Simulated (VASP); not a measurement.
# PbSe in VASP: further runs, part 2 of 3

VASP 6.6.1. Earlier steps stand in the parts before.

## (4) Relaxation of shape and atoms at fixed volume, PBEsol (26.37 Å³/atom)

This run uses another cell than the first one, of 26.37 Å³/atom.

INCAR reads:

```
  PREC = Accurate
  ENCUT = 600
  EDIFF = 1E-6
  ISMEAR = 0
  SIGMA = 0.05
  LREAL = False
  LASPH = True
  NELM = 80
  ALGO = Normal
  ISIF = 4
  LWAVE = False
  LCHARG = False
  GGA = PS
  IBRION = 2
  NSW = 60
  EDIFFG = -0.01
```

KPOINTS reads:

```
Automatic mesh
0
Gamma
  6 6 8
```

POSCAR reads:

```
PbSe
1.0
    5.1905951089      0.0000000000      0.0000000000
    0.0000000000      5.1905951089      0.0000000000
    0.0000000000      0.0000000000      3.9147828236
Pb Se
2 2
Direct
    0.5000000000      0.0000000000      0.3556043486
    0.0000000000      0.5000000000      0.6443956514
    0.0000000000      0.0000000000      0.0000000000
    0.5000000000      0.5000000000      0.0000000000
```

Potentials or basis: VASP PAW PBE potentials, release 64 (Pb_d, Se).

Command:

```sh
$ cat potpaw_PBE.64/Pb_d/POTCAR potpaw_PBE.64/Se/POTCAR > POTCAR
$ mpirun -np 1 vasp_std > vasp.out
```

OUTCAR:

```text
PREC = Accurate
   ENCUT = 600
   EDIFF = 1E-6
   ISMEAR = 0
   LREAL = False
   LASPH = True
   NELM = 80
   ISIF = 4
   GGA = PS
   IBRION = 2
   NSW = 60
   EDIFFG = -0.01

 ion  position               nearest neighbor table
   1  0.500  0.000  0.356-   3 2.95   4 2.95   4 2.95   3 2.95   2 3.84   2 3.84   2 3.84   2 3.84

   2  0.000  0.500  0.644-   3 2.95   4 2.95   3 2.95   4 2.95   1 3.84   1 3.84   1 3.84   1 3.84

   3  0.000  0.000  0.000-   1 2.95   2 2.95   2 2.95   1 2.95
   4  0.500  0.500  0.000-   1 2.95   2 2.95   1 2.95   2 2.95

  LATTYP: Found a simple tetragonal cell.
 ALAT       =     5.1905951089
 C/A-ratio  =     0.7542069342

  Lattice vectors:

 A1 = (   5.1905951089,   0.0000000000,   0.0000000000)
 A2 = (   0.0000000000,   5.1905951089,   0.0000000000)
 A3 = (   0.0000000000,   0.0000000000,   3.9147828236)

Analysis of symmetry for initial positions (statically):
=====================================================================
 Subroutine PRICEL returns:
 Original cell was already a primitive cell.

[... 181 lines left out ...]
  FORCE on cell =-STRESS in cart. coord.  units (eV):
  Direction    XX          YY          ZZ          XY          YZ          ZX
  --------------------------------------------------------------------------------------
  -------------------------------------------------------------------------------------
  Total        1.2838426      1.2838426      1.0656398      0.0000000      0.0000000      0.0000000
  in kB       19.5020557     19.5020557     16.1874728      0.0000000      0.0000000      0.0000000
  external PRESSURE =      18.3971947 kB  Pullay stress =       0.0000000 kB
[... 215 lines left out ...]
--------------------------------------- Ionic step        7  -------------------------------------------

 number of electron      40.0000000 magnetization

 Free energy of the ion-electron system (eV)
  ---------------------------------------------------
  ext. energy  EPLUGINS =         0.00000000
  ---------------------------------------------------
  free energy    TOTEN  =       -17.14706293 eV

  energy without entropy =      -17.14501806  energy(sigma->0) =      -17.14604049

 E-fermi :   5.4635     XC(G=0): -10.1903

 val. band max:        5.4374161180   @ k =   0.3333   0.0000   0.1250
 cond. band min:       5.4669987443   @ k =   0.1667   0.1667   0.3750
 fundamental gap:      0.0295826263
 Fermi energy:         5.4635366800

 k-point     1 :       0.0000    0.0000    0.0000
  band No.  band energies     occupation
      1     -11.2594      2.00000
      2     -11.2077      2.00000
      3     -11.1987      2.00000
      4     -11.1940      2.00000
      5     -11.1329      2.00000
      6     -11.1329      2.00000
[... 637 lines left out ...]
     23       8.6472      0.00000
     24       8.6472      0.00000

 [... further k-points ...]

------------------------ aborting loop because EDIFF is reached ----------------------------------------

  FORCE on cell =-STRESS in cart. coord.  units (eV):
  Direction    XX          YY          ZZ          XY          YZ          ZX
  --------------------------------------------------------------------------------------
  -------------------------------------------------------------------------------------
  Total        0.8164440      0.8164440      0.7920558      0.0000000      0.0000000      0.0000000
  in kB       12.4020935     12.4020935     12.0316273      0.0000000      0.0000000      0.0000000
  external PRESSURE =      12.2786048 kB  Pullay stress =       0.0000000 kB
[... 19 lines left out ...]
  FREE ENERGIE OF THE ION-ELECTRON SYSTEM (eV)
  ---------------------------------------------------
  free  energy   TOTEN  =       -17.1470629277 eV

  energy  without entropy=      -17.1450180592  energy(sigma->0) =      -17.14604049

 reached required accuracy - stopping structural energy minimisation
```

OSZICAR:

```text
N       E                     dE             d eps       ncg     rms          rms(c)
DAV:   1     0.413146412311E+03    0.41315E+03   -0.20989E+04  2400   0.200E+03
DAV:   2     0.267903494292E+02   -0.38636E+03   -0.38174E+03  2432   0.473E+02
DAV:   3    -0.162582420006E+02   -0.43049E+02   -0.41731E+02  3208   0.166E+02
[... 53 lines left out ...]
DAV:   2    -0.171473901090E+02   -0.21939E-02   -0.29739E-02  3448   0.163E+00    0.963E-02
DAV:   3    -0.171470998789E+02    0.29023E-03   -0.52244E-04  3592   0.248E-01    0.355E-02
DAV:   4    -0.171470622872E+02    0.37592E-04   -0.12109E-04  3576   0.118E-01    0.616E-03
DAV:   5    -0.171470629259E+02   -0.63873E-06   -0.15164E-05  2840   0.441E-02    0.212E-03
DAV:   6    -0.171470629277E+02   -0.18285E-08   -0.36735E-07  1376   0.575E-03
   7 F= -.17147063E+02 E0= -.17146040E+02  d E =-.722672E-03
```

CONTCAR:

```text
PbSe
   1.00000000000000
     5.2104232311773178    0.0000000000000000    0.0000000000000000
     0.0000000000000000    5.2104232311773178   -0.0000000000000000
     0.0000000000000000    0.0000000000000000    3.8850443193068833
  Pb              Se
     2     2
Direct
     0.5000000000000000    0.0000000000000000    0.3663004679043596
     0.0000000000000000    0.5000000000000000    0.6336995320956404
     0.0000000000000000    0.0000000000000000    0.0000000000000000
     0.5000000000000000    0.5000000000000000    0.0000000000000000

  0.00000000E+00  0.00000000E+00  0.00000000E+00
  0.00000000E+00  0.00000000E+00  0.00000000E+00
  0.00000000E+00  0.00000000E+00  0.00000000E+00
  0.00000000E+00  0.00000000E+00  0.00000000E+00
```

Run time: 11 min. Hardware: 1 thread of Intel Xeon Platinum 8375C at 2.90GHz (Ice Lake), shared host; peak memory 0.33 GiB.

What came out:

- Free energy: -17.1471 eV
- Energy gained by relaxing: 1.1 meV/atom
- Ionic steps: 7
- Pressure after relaxing: 1.2 GPa
- Largest force after relaxing: 0.003 eV/Å
- Band gap on the k mesh: 0.03 eV (least direct gap 0.48 eV)

Forces in eV/Å, atoms in the order of the input:
```
Pb   0.000  0.000 -0.003
Pb   0.000  0.000  0.003
Se   0.000  0.000  0.000
Se   0.000  0.000  0.000
```

The path:
```csv
step,energy change (eV),largest force (eV/Å),pressure (GPa),volume (Å³)
1,0.0000,0.0914,1.84,105.47
2,-0.0011,0.0807,1.76,105.47
3,-0.0032,0.0539,1.50,105.47
4,-0.0025,0.0093,1.05,105.47
5,-0.0037,0.0369,1.33,105.47
6,-0.0043,0.0159,1.28,105.47
7,-0.0044,0.0034,1.23,105.47
```

Final structure:
```yaml
crystal:
  lattice:
    - [5.21042, 0.00000, 0.00000]
    - [0.00000, 5.21042, 0.00000]
    - [0.00000, 0.00000, 3.88504]
  atoms:
    - { symbol: Pb, position: [0.50000, 0.00000, 0.36630] }
    - { symbol: Pb, position: [0.00000, 0.50000, 0.63370] }
    - { symbol: Se, position: [0.00000, 0.00000, 0.00000] }
    - { symbol: Se, position: [0.50000, 0.50000, 0.00000] }
```

Levels at points of the mesh, in eV from the valence-band top:
| k point | band 17 | band 18 | band 19 | band 20 | band 21 | band 22 | band 23 | band 24 |
| --- | --- | --- | --- | --- | --- | --- | --- | --- |
| (0.00, 0.00, 0.00) | -1.57 | -1.57 | -1.37 | -0.16 | 2.70 | 4.66 | 4.66 | 5.15 |
| (0.50, 0.00, 0.00) | -1.15 | -1.15 | -0.34 | -0.34 | 1.89 | 1.89 | 4.84 | 4.84 |
| (0.50, 0.50, 0.00) | -0.33 | -0.33 | -0.20 | -0.20 | 0.50 | 0.50 | 3.47 | 3.47 |
| (0.00, 0.00, 0.50) | -2.19 | -1.41 | -1.16 | -1.16 | 0.45 | 0.47 | 0.47 | 0.73 |
| (0.50, 0.00, 0.50) | -2.23 | -2.23 | -1.81 | -1.81 | 1.64 | 1.64 | 2.84 | 2.84 |
| (0.50, 0.50, 0.50) | -4.07 | -4.07 | -0.02 | -0.02 | 4.40 | 4.40 | 4.55 | 4.58 |

Caveat: the PAW data sets were made with another functional, which shifts forces and pressure a little; spin-orbit coupling is left out, which moves the levels of the heavy elements.

(Continued in part 3 of 3.)
